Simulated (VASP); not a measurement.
Si4Mo2C: single point with PBE

System: Si4Mo2C, a slab with vacuum.

```
CELL_PARAMETERS angstrom
3.21697 0.00000 0.00000
0.00000 3.21697 0.00000
0.00000 0.00000 21.87880
ATOMIC_POSITIONS crystal
Si 0.00000 0.00000 0.18283
Si 0.00000 0.00000 0.30151
Si 0.50000 0.50000 0.35937
Si 0.50000 0.50000 0.47438
Mo 0.50000 0.50000 0.24217
Mo 0.00000 0.00000 0.41929
C 0.62500 0.75000 0.54599
```

| Quantity | Value |
| --- | --- |
| Program | VASP 6.6.1 |
| Task | single point |
| Functional | PBE |
| Potentials or basis | VASP PAW PBE potentials, release 64 (Si, Mo_sv, C) |
| Cutoff | 520 eV |
| k mesh | 8 × 8 × 1 |
| Occupations | gaussian, width 0.1 eV |
| Spin | no spin polarisation |
| Dipole correction | yes |
| Further INCAR settings | ALGO = Normal; EDIFF = 1e-06; NBANDS = 33 |

```yaml
Largest_force: 1.126 eV/Å
Band_gap_on_the_k_mesh: zero (bands 24 and 25 overlap by 0.78 eV)
```

Forces on the atoms (eV/Å):
```
Si  -0.002 -0.013  0.575
Si   0.009  0.025 -0.390
Si  -0.030 -0.064 -0.140
Si  -0.361 -0.992  0.394
Mo   0.012  0.025 -0.312
Mo   0.247  0.005 -0.143
C    0.125  1.015  0.017
```

Levels at points of the mesh, in eV from the Fermi level:
```tsv
k point	band 21	band 22	band 23	band 24	band 25	band 26	band 27	band 28
(0.00, 0.00, 0.00)	-0.62	-0.10	0.51	0.64	0.74	0.85	1.07	1.55
(0.50, 0.00, 0.00)	-1.70	-0.70	-0.18	-0.14	-0.13	1.17	1.45	2.45
(0.00, 0.50, 0.00)	-1.70	-1.06	-0.22	-0.15	-0.13	1.36	1.74	2.44
(0.50, 0.50, 0.00)	-1.74	-1.56	-1.47	-0.32	0.25	0.89	1.77	2.47
```

It took 5.1 min on 1 thread of Intel(R) Xeon(R) 6975P-C (Granite Rapids), with other jobs on the host, peak memory 0.43 GiB.
